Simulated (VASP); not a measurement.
# Si3Sn4 (P-6) in VASP: single point with PBE

Aim: the single point of Si3Sn4 with PBE.

Everything below comes from runs of VASP 6.6.1. Logs are shortened: lines on timing, memory, paths and dates and some standing lists are left out, and cuts for length are marked.

### 1 The cell of the first run

Symmetry: P-6, No. 174, hexagonal system. Conventional cell: a = 5.792 Å, b = 5.792 Å, c = 5.772 Å, α = 90.00°, β = 90.00°, γ = 120.00°. Within 4.4 Å of Si (site symmetry -6) lie 9 Sn at 3.34 to 3.39 Å and 6 Si at 3.54 Å. Si (site symmetry 3) has 1 Si at 2.35 Å and 3 Sn at 2.77 Å within 3.1 Å. Within 3.8 Å of Sn (site symmetry m) lie 4 Si at 2.77 to 3.39 Å and 8 Sn at 3.07 to 3.78 Å. Sn (site symmetry -6) has 9 Si at 3.34 to 3.54 Å and 6 Sn at 3.44 Å within 4.4 Å.

The cell was generated, and may not be a known phase.

### 2 Single point, PBE

INCAR reads:

```
  ALGO = Normal
  EDIFF = 1E-6
  ENCUT = 500
  GGA = PE
  GGA_COMPAT = False
  ISIF = 2
  ISMEAR = 0
  LASPH = True
  LCHARG = False
  LREAL = False
  LWAVE = False
  NBANDS = 43
  NELM = 120
  PREC = Accurate
  SIGMA = 0.2
```

KPOINTS reads:

```
k-points
0
Gamma
  3 3 3
```

POSCAR reads:

```
Si3Sn4
1.0
    5.7918594729      0.0000000000      0.0000000000
   -2.8959297365      5.0158974387      0.0000000000
    0.0000000000      0.0000000000      5.7716574502
Si Sn
3 4
Direct
    0.6666666667      0.3333333333      0.0000000000
    0.0000000000      0.0000000000      0.2036211682
    0.0000000000      0.0000000000      0.7963788318
    0.3817822938      0.0100522737      0.5000000000
    0.9899477263      0.3717300201      0.5000000000
    0.6282699799      0.6182177062      0.5000000000
    0.3333333333      0.6666666667      0.0000000000
```

Potentials or basis: VASP PAW PBE potentials, release 64 (Si, Sn_d).

Launch:

```
$ cat potpaw_PBE.64/Si/POTCAR potpaw_PBE.64/Sn_d/POTCAR > POTCAR
$ mpirun -np 1 vasp_std > vasp.out
```

OUTCAR:

```text
EDIFF = 1E-6
   ENCUT = 500
   GGA = PE
   ISIF = 2
   ISMEAR = 0
   LASPH = True
   LREAL = False
   NELM = 120
   PREC = Accurate

 ion  position               nearest neighbor table
   1  0.667  0.333  0.000-   7 3.34   7 3.34   7 3.34   5 3.39   5 3.39   4 3.39   4 3.39   6 3.39
                             6 3.39
   2  0.000  0.000  0.204-   3 2.35   6 2.77   4 2.77   5 2.77
   3  0.000  0.000  0.796-   2 2.35   6 2.77   4 2.77   5 2.77
   4  0.382  0.010  0.500-   2 2.77   3 2.77   5 3.07   6 3.07   5 3.23   6 3.23   1 3.39   1 3.39
                             7 3.44   7 3.44
   5  0.990  0.372  0.500-   2 2.77   3 2.77   4 3.07   6 3.07   6 3.23   4 3.23   1 3.39   1 3.39
                             7 3.44   7 3.44
   6  0.628  0.618  0.500-   2 2.77   3 2.77   5 3.07   4 3.07   5 3.23   4 3.23   1 3.39   1 3.39
                             7 3.44   7 3.44
   7  0.333  0.667  0.000-   1 3.34   1 3.34   1 3.34   4 3.44   4 3.44   5 3.44   5 3.44   6 3.44
                             6 3.44

  LATTYP: Found a hexagonal cell.
 ALAT       =     5.7918594729
 C/A-ratio  =     0.9965119971

  Lattice vectors:

 A1 = (   5.7918594729,   0.0000000000,   0.0000000000)
 A2 = (  -2.8959297365,   5.0158974387,   0.0000000000)
 A3 = (   0.0000000000,   0.0000000000,   5.7716574502)

Analysis of symmetry for initial positions (statically):
=====================================================================
 Subroutine PRICEL returns:
 Original cell was already a primitive cell.

 Routine SETGRP: Setting up the symmetry group for a
 hexagonal supercell.

 Subroutine GETGRP returns: Found  6 space group operations
 (whereof  6 operations were pure point group operations)
 out of a pool of 24 trial point group operations.

The static configuration has the point symmetry C_3h.

Analysis of symmetry for dynamics (positions and initial velocities):
=====================================================================
 Subroutine PRICEL returns:
 Original cell was already a primitive cell.

 Routine SETGRP: Setting up the symmetry group for a
 hexagonal supercell.

 Subroutine GETGRP returns: Found  6 space group operations
 (whereof  6 operations were pure point group operations)
 out of a pool of 24 trial point group operations.

The dynamic configuration has the point symmetry C_3h.

 Subroutine INISYM returns: Found  6 space group operations
 (whereof  6 operations are pure point group operations),
 and found     1 'primitive' translations

----------------------------------------------------------------------------------------

                                     Primitive cell

  volume of cell :     167.6746

  direct lattice vectors                    reciprocal lattice vectors
     5.791859473  0.000000000  0.000000000     0.172656123  0.099683059  0.000000000
    -2.895929736  5.015897439  0.000000000     0.000000000  0.199366118  0.000000000
     0.000000000  0.000000000  5.771657450     0.000000000  0.000000000  0.173260456

  length of vectors
     5.791859473  5.791859473  5.771657450     0.199366118  0.199366118  0.173260456

  position of ions in fractional coordinates (direct lattice)
     0.666666667  0.333333333  0.000000000
     0.000000000  0.000000000  0.203621168
     0.000000000  0.000000000  0.796378832
     0.381782294  0.010052274  0.500000000
     0.989947726  0.371730020  0.500000000
     0.628269980  0.618217706  0.500000000
     0.333333333  0.666666667  0.000000000

  ion indices of the primitive-cell ions
   primitive index   ion index
                 1           1
                 2           2
                 3           3
                 4           4
                 5           5
                 6           6
                 7           7

----------------------------------------------------------------------------------------

 KPOINTS: k-points

Automatic generation of k-mesh.
 Grid dimensions read from file:
 generate k-points for:    3    3    3

 Generating k-lattice:

  Cartesian coordinates                     Fractional coordinates (reciprocal lattice)
     0.057552041  0.033227686  0.000000000     0.333333333 -0.000000000  0.000000000
     0.000000000  0.066455373  0.000000000     0.000000000  0.333333333  0.000000000
     0.000000000  0.000000000  0.057753485     0.000000000  0.000000000  0.333333333

  Length of vectors
     0.066455373  0.066455373  0.057753485

  Shift w.r.t. Gamma in fractional coordinates (k-lattice)
     0.000000000  0.000000000  0.000000000

 Subroutine IBZKPT returns following result:
 ===========================================

 Found      6 irreducible k-points:

 Following reciprocal coordinates:
            Coordinates               Weight
  0.000000  0.000000  0.000000      1.000000
  0.333333 -0.000000  0.000000      6.000000
  0.333333  0.333333  0.000000      2.000000
  0.000000  0.000000  0.333333      2.000000
  0.333333 -0.000000  0.333333     12.000000
  0.333333  0.333333  0.333333      4.000000
   k-points           NKPTS =      6   k-points in BZ     NKDIM =      6   number of bands    NBANDS=     43
   number of dos      NEDOS =    301   number of ions     NIONS =      7
   total plane-waves  NPLWV =  74088
   dimension x,y,z NGX =    42 NGY =   42 NGZ =   42
   dimension x,y,z NGXF=    84 NGYF=   84 NGZF=   84
   ions per type =               3   4
   NGX,Y,Z   is equivalent  to a cutoff of  12.06, 12.06, 12.10 a.u.
   NGXF,Y,Z  is equivalent  to a cutoff of  24.11, 24.11, 24.20 a.u.
 SYSTEM =  unknown system
   PREC   = accura    normal or accurate (medium, high low for compatibility)
   ISTART =      0    job   : 0-new  1-cont  2-samecut
   ICHARG =      2    charge: 1-file 2-atom 10-const
   ISPIN  =      1    spin polarized calculation?
   LNONCOLLINEAR =      F non collinear calculations
   LSORBIT =      F    spin-orbit coupling
   LASPH  =      T    aspherical Exc in radial PAW
   ENCUT  =  500.0 eV  36.75 Ry    6.06 a.u.  10.56 10.56 10.52*2*pi/ulx,y,z
   NELM   =    120;   NELMIN=  2; NELMDL= -5     # of ELM steps
   EDIFF  = 0.1E-05   stopping-criterion for ELM
   LREAL  =      F    real-space projection
   EDIFFG = 0.1E-04   stopping-criterion for IOM
   NSW    =      0    number of steps for IOM
   IBRION =     -1    ionic relax: 0-MD 1-quasi-New 2-CG
   NFREE  =      0    steps in history (QN), initial steepest desc. (CG)
   ISIF   =      2    stress and relaxation
   ISYM   =      2    0-nonsym 1-usesym 2-fastsym
   POTIM  = 0.5000    time-step for ionic-motion
   TEBEG  =    0.0;   TEEND  =   0.0 temperature during run
   PSTRESS=    0.0 pullay stress
   NELECT =      68.0000    total number of electrons
   NUPDOWN=      -1.0000    fix difference up-down
   EMIN   =  10.00;   EMAX   =-10.00  energy-range for DOS
   EFERMI =   0.00;   METHOD = LEGACY
   ISMEAR =     0;   SIGMA  =   0.20  broadening in eV -4-tet -1-fermi 0-gaus
   EFERMI_NEDOS =   21; number of points for ismear=-14 and -15
   IALGO  =     38    algorithm
   IMIX   =      4    mixing-type and parameters
     AMIX     =   0.40;   BMIX     =  1.00
     AMIX_MAG =   1.60;   BMIX_MAG =  1.00
  volume/ion in A,a.u.               =      23.95       161.65
  Fermi-wavevector in a.u.,A,eV,Ry     =   1.211775  2.289923 19.978784  1.468399
  Thomas-Fermi vector in A             =   2.347280
   LORBIT       =      0    0 simple, 1 ext, 2 COOP (PROOUT), +10 PAW based schemes
   GGA     = PE    functional components
   LHFCALC =     F    Hartree Fock is set to
   AEXX    =    0.0000 exact exchange contribution
   IVDW    =     0    specifies the selected vdW correction
   LEPSILON=     F    determine dielectric tensor
   LRPA    =     F    only Hartree local field effects (RPA)
 non-spin polarized calculation
 Gauss-broadening in eV      SIGMA  =   0.20
  energy-cutoff  :      500.00
  volume of cell :      167.67
 maximum number of plane-waves:      4293
 NGX is ok and might be reduce to    42

 number of electron      68.0000014 magnetization

 Free energy of the ion-electron system (eV)
  ---------------------------------------------------
  ext. energy  EPLUGINS =         0.00000000
  ---------------------------------------------------
  free energy    TOTEN  =       -28.42002356 eV

  energy without entropy =      -28.31475993  energy(sigma->0) =      -28.36739174

 E-fermi :   7.4810     XC(G=0): -10.1863

 val. band max:        7.4692003635   @ k =   0.3333   0.3333   0.3333
 cond. band min:       7.5203413113   @ k =   0.3333  -0.0000   0.3333
 fundamental gap:      0.0511409478
 Fermi energy:         7.4809798580

 k-point     1 :       0.0000    0.0000    0.0000
  band No.  band energies     occupation
      1     -14.1136      2.00000
      2     -14.0987      2.00000
      3     -14.0987      2.00000
      4     -14.0953      2.00000
      5     -14.0953      2.00000
      6     -14.0871      2.00000
[... 35 lines left out ...]
     42      11.9856      0.00000
     43      11.9856      0.00000

 k-point     2 :       0.3333   -0.0000    0.0000
  band No.  band energies     occupation
      1     -14.1569      2.00000
      2     -14.1365      2.00000
      3     -14.0982      2.00000
      4     -14.0902      2.00000
      5     -14.0892      2.00000
      6     -14.0733      2.00000
[... 35 lines left out ...]
     42      11.0240      0.00000
     43      12.2129      0.00000

 k-point     3 :       0.3333    0.3333    0.0000
  band No.  band energies     occupation
      1     -14.1689      2.00000
      2     -14.1663      2.00000
      3     -14.0968      2.00000
      4     -14.0959      2.00000
      5     -14.0894      2.00000
      6     -14.0743      2.00000
[... 35 lines left out ...]
     42      11.7509      0.00000
     43      12.5447      0.00000

 k-point     4 :       0.0000    0.0000    0.3333
  band No.  band energies     occupation
      1     -14.1165      2.00000
      2     -14.1131      2.00000
      3     -14.1031      2.00000
      4     -14.1031      2.00000
      5     -14.0816      2.00000
      6     -14.0816      2.00000
[... 35 lines left out ...]
     42      11.7227      0.00000
     43      12.2796      0.00000

 k-point     5 :       0.3333   -0.0000    0.3333
  band No.  band energies     occupation
      1     -14.1560      2.00000
      2     -14.1353      2.00000
      3     -14.1099      2.00000
      4     -14.0896      2.00000
      5     -14.0854      2.00000
      6     -14.0809      2.00000
[... 35 lines left out ...]
     42      10.7368      0.00000
     43      11.2566      0.00000

 k-point     6 :       0.3333    0.3333    0.3333
  band No.  band energies     occupation
      1     -14.1696      2.00000
      2     -14.1614      2.00000
      3     -14.1059      2.00000
      4     -14.0996      2.00000
      5     -14.0883      2.00000
      6     -14.0795      2.00000
[... 35 lines left out ...]
     42      11.1089      0.00000
     43      11.4702      0.00000

------------------------ aborting loop because EDIFF is reached ----------------------------------------

  FORCE on cell =-STRESS in cart. coord.  units (eV):
  Direction    XX          YY          ZZ          XY          YZ          ZX
  --------------------------------------------------------------------------------------
  -------------------------------------------------------------------------------------
  Total       -0.6590863     -0.6590863     -0.5345916      0.0000002      0.0000000      0.0000000
  in kB       -6.2977533     -6.2977533     -5.1081722      0.0000019      0.0000000      0.0000000
  external PRESSURE =      -5.9012263 kB  Pullay stress =       0.0000000 kB

 VOLUME and BASIS-vectors are now :
 -----------------------------------------------------------------------------
  energy-cutoff  :      500.00
  volume of cell :      167.67
      direct lattice vectors                 reciprocal lattice vectors
     5.791859473  0.000000000  0.000000000     0.172656123  0.099683059  0.000000000
    -2.895929736  5.015897439  0.000000000     0.000000000  0.199366118  0.000000000
     0.000000000  0.000000000  5.771657450     0.000000000  0.000000000  0.173260456

 POSITION                                       TOTAL-FORCE (eV/Angst)
 -----------------------------------------------------------------------------------
      2.89593      1.67197      0.00000         0.000000     -0.000000     -0.000000
      0.00000      0.00000      1.17523         0.000000     -0.000000     -0.035217
      0.00000      0.00000      4.59643         0.000000     -0.000000      0.035217
      2.18212      0.05042      2.88583         0.008814     -0.030539     -0.000000
      4.65713      1.86456      2.88583         0.022040      0.022902      0.000000
      1.84854      3.10092      2.88583        -0.030854      0.007637      0.000000
     -0.00000      3.34393      0.00000        -0.000000      0.000000     -0.000000
 -----------------------------------------------------------------------------------
    total drift:                                0.000000      0.000001     -0.000000

  FREE ENERGIE OF THE ION-ELECTRON SYSTEM (eV)
  ---------------------------------------------------
  free  energy   TOTEN  =       -28.4200235572 eV

  energy  without entropy=      -28.3147599264  energy(sigma->0) =      -28.36739174
```

It took 83 s on 1 thread of Intel Xeon (Emerald Rapids), shared host; peak memory 0.25 GiB.

What came out:

| Item | Value |
| --- | --- |
| Free energy | -28.4200 eV |
| Pressure | -0.6 GPa |
| Largest force | 0.035 eV/Å |
| Band gap on the k mesh | zero (bands 34 and 35 overlap by 2.46 eV) |

Forces in eV/Å, atoms in the order of the input:
```
Si   0.000  0.000  0.000
Si   0.000  0.000 -0.035
Si   0.000  0.000  0.035
Sn   0.009 -0.031  0.000
Sn   0.022  0.023  0.000
Sn  -0.031  0.008  0.000
Sn   0.000  0.000  0.000
```

Caveat: the k points lie up to 0.42 Å⁻¹ apart, too coarse for converged energies and pressures of a metal; spin-orbit coupling is left out, which moves the levels of the heavy elements.

The gap in the log of VASP goes by the Fermi energy; the results here count the filled bands.